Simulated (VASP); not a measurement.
# Ga (C2/c) in VASP: single point with PBEsol

Aim: the single point of Ga with PBEsol.

Program: VASP 6.6.1. These are calculated values, not measurements. Logs are shortened: lines on timing, memory, paths and dates and some standing lists are left out, and cuts for length are marked.

## Step 1: The cell of the first run

The typed cell holds 2 atoms: a = 4.345 Å, b = 4.345 Å, c = 3.204 Å, α = 89.99°, β = 89.99°, γ = 143.68°.

## Step 2: Single point, PBEsol

Contents of INCAR:

```
SYSTEM = Ga
PREC = Accurate
ENCUT = 520
EDIFF = 1E-6
ISMEAR = -1
SIGMA = 0.1
LREAL = .False.
LASPH = .True.
NELM = 60
ALGO = Normal
ISIF = 2
LWAVE = .False.
LCHARG = .False.
GGA = PS
NBANDS = 20
```

Contents of KPOINTS:

```
Automatic mesh
0
Gamma
  12 12 10
  0 0 0
```

Contents of POSCAR:

```
Ga
1.0
    1.3542312359     -4.1288125472      0.0245647291
    1.3542312359      4.1288125472      0.0245647291
   -0.0558584609      0.0000000000      3.2033731102
Ga
2
Direct
    0.8677152830      0.1322847170      0.2500000000
    0.1322847170      0.8677152830      0.7500000000
```

Potentials or basis: VASP PAW PBE potentials, release 64 (Ga_d).

On the command line:

```sh
> cat potpaw_PBE.64/Ga_d/POTCAR > POTCAR
> mpirun -np 1 vasp_std > vasp.out
```

OUTCAR:

```text
SYSTEM = Ga
   PREC = Accurate
   ENCUT = 520
   EDIFF = 1E-6
   ISMEAR = -1
   LREAL = .False.
   LASPH = .True.
   NELM = 60
   ISIF = 2
   GGA = PS

 ion  position               nearest neighbor table
   1  0.868  0.132  0.250-   2 2.71   2 2.71   2 2.86   2 2.86   2 2.86   2 2.86
   2  0.132  0.868  0.750-   1 2.71   1 2.71   1 2.86   1 2.86   1 2.86   1 2.86

  LATTYP: Found a base centered monoclinic cell.
 ALAT       =     2.7089080207
 B/A-ratio  =     3.0483224352
 C/A-ratio  =     1.1827127616
 COS(beta)  =    -0.0007016323

  Lattice vectors:

 A1 = (  -1.3542312359,   4.1288125472,  -0.0245647291)
 A2 = (  -1.3542312359,  -4.1288125472,  -0.0245647291)
 A3 = (  -0.0558584609,   0.0000000000,   3.2033731102)

Analysis of symmetry for initial positions (statically):
=====================================================================
 Subroutine PRICEL returns:
 Original cell was already a primitive cell.

 Routine SETGRP: Setting up the symmetry group for a
 base centered monoclinic supercell.

 Subroutine GETGRP returns: Found  4 space group operations
 (whereof  2 operations were pure point group operations)
 out of a pool of  4 trial point group operations.

The static configuration has the point symmetry S_2 .
 The point group associated with its full space group is C_2h.

Analysis of symmetry for dynamics (positions and initial velocities):
=====================================================================
 Subroutine PRICEL returns:
 Original cell was already a primitive cell.

 Routine SETGRP: Setting up the symmetry group for a
 base centered monoclinic supercell.

 Subroutine GETGRP returns: Found  4 space group operations
 (whereof  2 operations were pure point group operations)
 out of a pool of  4 trial point group operations.

The dynamic configuration has the point symmetry S_2 .
 The point group associated with its full space group is C_2h.

 Subroutine INISYM returns: Found  4 space group operations
 (whereof  2 operations are pure point group operations),
 and found     1 'primitive' translations

----------------------------------------------------------------------------------------

                                     Primitive cell

  volume of cell :      35.8338

  direct lattice vectors                    reciprocal lattice vectors
     1.354231236 -4.128812547  0.024564729     0.369096419 -0.121100194  0.006436078
     1.354231236  4.128812547  0.024564729     0.369096419  0.121100194  0.006436078
    -0.055858461  0.000000000  3.203373110    -0.005660754  0.000000000  0.312072233

  length of vectors
     4.345300762  4.345300762  3.203860086     0.388508490  0.388508490  0.312123569

  position of ions in fractional coordinates (direct lattice)
     0.867715283  0.132284717  0.250000000
     0.132284717  0.867715283  0.750000000

  ion indices of the primitive-cell ions
   primitive index   ion index
                 1           1
                 2           2

----------------------------------------------------------------------------------------

 KPOINTS: Automatic mesh

Automatic generation of k-mesh.
 Grid dimensions read from file:
 generate k-points for:   12   12   10

 Generating k-lattice:

  Cartesian coordinates                     Fractional coordinates (reciprocal lattice)
     0.030758035 -0.010091683  0.000536340     0.083333333  0.000000000 -0.000000000
     0.030758035  0.010091683  0.000536340     0.000000000  0.083333333 -0.000000000
    -0.000566075  0.000000000  0.031207223    -0.000000000 -0.000000000  0.100000000

  Length of vectors
     0.032375707  0.032375707  0.031212357

  Shift w.r.t. Gamma in fractional coordinates (k-lattice)
     0.000000000  0.000000000  0.000000000

 Subroutine IBZKPT returns following result:
 ===========================================

 Found    398 irreducible k-points:

 Following reciprocal coordinates:
            Coordinates               Weight
  0.000000  0.000000  0.000000      1.000000
  0.083333  0.000000  0.000000      4.000000
  0.166667 -0.000000  0.000000      4.000000
  0.250000 -0.000000  0.000000      4.000000
  0.333333  0.000000  0.000000      4.000000
  0.416667  0.000000  0.000000      4.000000
[... 16 lines left out ...]
  0.500000  0.166667  0.000000      4.000000
 -0.416667  0.166667  0.000000      4.000000
 [... further k-points ...]
   k-points           NKPTS =    398   k-points in BZ     NKDIM =    398   number of bands    NBANDS=     20
   number of dos      NEDOS =    301   number of ions     NIONS =      2
   total plane-waves  NPLWV =  24576
   dimension x,y,z NGX =    32 NGY =   32 NGZ =   24
   dimension x,y,z NGXF=    64 NGYF=   64 NGZF=   48
   ions per type =               2
   NGX,Y,Z   is equivalent  to a cutoff of  12.24, 12.24, 12.45 a.u.
   NGXF,Y,Z  is equivalent  to a cutoff of  24.49, 24.49, 24.91 a.u.
 SYSTEM =  Ga
   PREC   = accura    normal or accurate (medium, high low for compatibility)
   ISTART =      0    job   : 0-new  1-cont  2-samecut
   ICHARG =      2    charge: 1-file 2-atom 10-const
   ISPIN  =      1    spin polarized calculation?
   LNONCOLLINEAR =      F non collinear calculations
   LSORBIT =      F    spin-orbit coupling
   LASPH  =      T    aspherical Exc in radial PAW
   ENCUT  =  520.0 eV  38.22 Ry    6.18 a.u.   8.08  8.08  5.96*2*pi/ulx,y,z
   NELM   =     60;   NELMIN=  2; NELMDL= -5     # of ELM steps
   EDIFF  = 0.1E-05   stopping-criterion for ELM
   LREAL  =      F    real-space projection
   EDIFFG = 0.1E-04   stopping-criterion for IOM
   NSW    =      0    number of steps for IOM
   IBRION =     -1    ionic relax: 0-MD 1-quasi-New 2-CG
   NFREE  =      0    steps in history (QN), initial steepest desc. (CG)
   ISIF   =      2    stress and relaxation
   ISYM   =      2    0-nonsym 1-usesym 2-fastsym
   POTIM  = 0.5000    time-step for ionic-motion
   TEBEG  =    0.0;   TEEND  =   0.0 temperature during run
   PSTRESS=    0.0 pullay stress
   NELECT =      26.0000    total number of electrons
   NUPDOWN=      -1.0000    fix difference up-down
   EMIN   =  10.00;   EMAX   =-10.00  energy-range for DOS
   EFERMI =   0.00;   METHOD = LEGACY
   ISMEAR =    -1;   SIGMA  =   0.10  broadening in eV -4-tet -1-fermi 0-gaus
   EFERMI_NEDOS =   21; number of points for ismear=-14 and -15
   IALGO  =     38    algorithm
   IMIX   =      4    mixing-type and parameters
     AMIX     =   0.40;   BMIX     =  1.00
     AMIX_MAG =   1.60;   BMIX_MAG =  1.00
  volume/ion in A,a.u.               =      17.92       120.91
  Fermi-wavevector in a.u.,A,eV,Ry     =   1.471076  2.779930 29.443871  2.164063
  Thomas-Fermi vector in A             =   2.586255
   LORBIT       =      0    0 simple, 1 ext, 2 COOP (PROOUT), +10 PAW based schemes
   GGA     = PS    functional components
   LHFCALC =     F    Hartree Fock is set to
   AEXX    =    0.0000 exact exchange contribution
   IVDW    =     0    specifies the selected vdW correction
   LEPSILON=     F    determine dielectric tensor
   LRPA    =     F    only Hartree local field effects (RPA)
 non-spin polarized calculation
  energy-cutoff  :      520.00
  volume of cell :       35.83
 maximum number of plane-waves:       981
   NGX = 17   NGY = 17   NGZ = 11

 number of electron      26.0000010 magnetization

 Free energy of the ion-electron system (eV)
  ---------------------------------------------------
  ext. energy  EPLUGINS =         0.00000000
  ---------------------------------------------------
  free energy    TOTEN  =        -6.69892430 eV

  energy without entropy =       -6.67895773  energy(sigma->0) =       -6.68894101

 E-fermi :   5.8605     XC(G=0): -11.3739

 val. band max:        5.8542391187   @ k =   0.5000   0.0833   0.4000
 cond. band min:       5.8607383850   @ k =  -0.4167   0.1667   0.4000
 fundamental gap:      0.0064992663
 Fermi energy:         5.8605286254

 k-point     1 :       0.0000    0.0000    0.0000
  band No.  band energies     occupation
      1      -9.3152      2.00000
      2      -9.2724      2.00000
      3      -9.2709      2.00000
      4      -9.2447      2.00000
      5      -8.9359      2.00000
      6      -8.9247      2.00000
[... 12 lines left out ...]
     19      17.0845      0.00000
     20      19.3250      0.00000

 k-point     2 :       0.0833    0.0000    0.0000
  band No.  band energies     occupation
      1      -9.2978      2.00000
      2      -9.2663      2.00000
      3      -9.2512      2.00000
      4      -9.2197      2.00000
      5      -8.9486      2.00000
      6      -8.9387      2.00000
[... 12 lines left out ...]
     19      17.3845      0.00000
     20      20.1101      0.00000

 k-point     3 :       0.1667   -0.0000    0.0000
  band No.  band energies     occupation
      1      -9.2610      2.00000
      2      -9.2498      2.00000
      3      -9.2031      2.00000
      4      -9.1423      2.00000
      5      -8.9855      2.00000
      6      -8.9774      2.00000
[... 12 lines left out ...]
     19      17.5729      0.00000
     20      20.9034      0.00000

 k-point     4 :       0.2500   -0.0000    0.0000
  band No.  band energies     occupation
      1      -9.2288      2.00000
      2      -9.2243      2.00000
      3      -9.1431      2.00000
      4      -9.0897      2.00000
      5      -9.0313      2.00000
      6      -8.9847      2.00000
[... 12 lines left out ...]
     19      17.8262      0.00000
     20      21.4245      0.00000

 k-point     5 :       0.3333    0.0000    0.0000
  band No.  band energies     occupation
      1      -9.2111      2.00000
      2      -9.1991      2.00000
      3      -9.1339      2.00000
      4      -9.1071      2.00000
      5      -9.0865      2.00000
      6      -8.9807      2.00000
[... 12 lines left out ...]
     19      18.0573      0.00000
     20      19.2023      0.00000
[... 353 lines left out ...]
      6      -9.0131      2.00000
[... 12 lines left out ...]
     19      16.9470      0.00000
     20      18.0111      0.00000

 k-point    22 :       0.4167    0.1667   -0.0000
  band No.  band energies     occupation
      1      -9.2257      2.00000
      2      -9.1974      2.00000
      3      -9.1320      2.00000
      4      -9.1120      2.00000
      5      -9.0707      2.00000
      6      -8.9945      2.00000
[... 12 lines left out ...]
     19      16.7032      0.00000
     20      17.6648      0.00000

 k-point    23 :       0.5000    0.1667    0.0000
  band No.  band energies     occupation
      1      -9.2003      2.00000
      2      -9.1773      2.00000
      3      -9.1318      2.00000
      4      -9.0974      2.00000
      5      -9.0805      2.00000
      6      -8.9990      2.00000
[... 12 lines left out ...]
     19      16.1133      0.00000
     20      16.9229      0.00000

 k-point    24 :      -0.4167    0.1667    0.0000
  band No.  band energies     occupation
      1      -9.2005      2.00000
      2      -9.1777      2.00000
      3      -9.1618      2.00000
      4      -9.0894      2.00000
      5      -9.0570      2.00000
      6      -9.0026      2.00000
[... 12 lines left out ...]
     19      16.1981      0.00000
     20      19.1312      0.00000

 [... further k-points ...]
[... 5 lines left out ...]
  --------------------------------------------------------------------------------------
  -------------------------------------------------------------------------------------
  Total       -0.0129423     -0.0075380     -0.0173645      0.0000000      0.0000000     -0.0023222
  in kB       -0.5786689     -0.3370346     -0.7763902      0.0000000      0.0000000     -0.1038265
  external PRESSURE =      -0.5640312 kB  Pullay stress =       0.0000000 kB

 VOLUME and BASIS-vectors are now :
 -----------------------------------------------------------------------------
  energy-cutoff  :      520.00
  volume of cell :       35.83
      direct lattice vectors                 reciprocal lattice vectors
     1.354231236 -4.128812547  0.024564729     0.369096419 -0.121100194  0.006436078
     1.354231236  4.128812547  0.024564729     0.369096419  0.121100194  0.006436078
    -0.055858461  0.000000000  3.203373110    -0.005660754  0.000000000  0.312072233

 POSITION                                       TOTAL-FORCE (eV/Angst)
 -----------------------------------------------------------------------------------
      1.34027     -3.03645      0.82541         0.000000     -0.000719      0.000000
      1.31234      3.03645      2.42709        -0.000000      0.000719     -0.000000
 -----------------------------------------------------------------------------------
    total drift:                               -0.000000     -0.000000     -0.000000

  FREE ENERGIE OF THE ION-ELECTRON SYSTEM (eV)
  ---------------------------------------------------
  free  energy   TOTEN  =        -6.6989242962 eV

  energy  without entropy=       -6.6789577330  energy(sigma->0) =       -6.68894101
```

Wall time 4.2 min (1 thread of Oxide Virtual Turin-like, shared host); peak memory 0.3 GiB.

Results:

| Quantity | Value |
| --- | --- |
| Free energy | -6.6989 eV |
| Pressure | -0.1 GPa |
| Band gap on the k mesh | zero (bands 13 and 14 overlap by 9.04 eV) |

Levels at points of the mesh, in eV from the Fermi level:
| k point | band 9 | band 10 | band 11 | band 12 | band 13 | band 14 | band 15 | band 16 | band 17 | band 18 |
| --- | --- | --- | --- | --- | --- | --- | --- | --- | --- | --- |
| (0.00, 0.00, 0.00) | -14.75 | -14.62 | -11.54 | -2.71 | -2.25 | 2.34 | 6.10 | 10.02 | 10.43 | 10.92 |
| (0.50, 0.00, 0.00) | -14.69 | -14.62 | -6.06 | -5.23 | -1.69 | -0.26 | 6.22 | 6.96 | 8.94 | 9.40 |
| (0.50, 0.50, 0.00) | -14.71 | -14.66 | -9.60 | -8.90 | 4.48 | 5.28 | 6.35 | 6.39 | 8.04 | 10.07 |
| (0.00, 0.00, 0.50) | -14.68 | -14.68 | -7.79 | -7.79 | 1.31 | 1.31 | 1.91 | 1.91 | 12.43 | 12.43 |
| (0.50, 0.00, 0.50) | -14.62 | -14.62 | -2.58 | -2.58 | -1.53 | -1.52 | 1.96 | 1.97 | 4.43 | 4.44 |
| (0.50, 0.50, 0.50) | -14.75 | -14.75 | -6.10 | -6.10 | -4.55 | -4.55 | 10.91 | 10.91 | 11.74 | 11.74 |

Caveat: the PAW data sets were made with another functional, which shifts forces and pressure a little.
